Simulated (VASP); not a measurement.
A run of VASP 6.6.1 is set up as follows.

The input INCAR:

```
SYSTEM = MgO
  PREC = Accurate
  ENCUT = 520
  EDIFF = 1E-8
  ISMEAR = -1
  SIGMA = 0.05
  LREAL = .FALSE.
  LASPH = .TRUE.
  NELM = 100
  ALGO = Normal
  ISIF = 2
  LWAVE = .FALSE.
  LCHARG = .FALSE.
  GGA = PE
  LEFG = .TRUE.
  NBANDS = 11
```

Contents of KPOINTS:

```
Automatic mesh
0
G
  16 16 16
  0 0 0
```

Contents of POSCAR:

```
MgO
1.0
    0.0000000000      2.1054329998      2.1054329998
    2.1054329998      0.0000000000      2.1054329998
    2.1054329998      2.1054329998      0.0000000000
Mg O
1 1
Direct
    0.0000000000      0.0000000000      0.0000000000
    0.5000000000      0.5000000000      0.5000000000
```

Potentials or basis: VASP PAW PBE potentials, release 64 (Mg, O).

Command:

```console
$ cat potpaw_PBE.64/Mg/POTCAR potpaw_PBE.64/O/POTCAR > POTCAR
$ mpirun -np 1 vasp_std > vasp.out
```

Task: Predict the pressure.

Result: 4.1 GPa.

Task: Estimate the band gap on the k mesh.

Result: 4.73 eV, direct.

Caveat: without QUAD_EFG the Cq values of the log hold for a quadrupole moment of 1 mb, not for the nuclei. A k mesh can miss the band edges.

Cost: the VASP run behind this (2 atoms in its input) needed 16 s (wall time) on one MPI rank of Intel Xeon 6975P-C. The host was shared with other jobs.
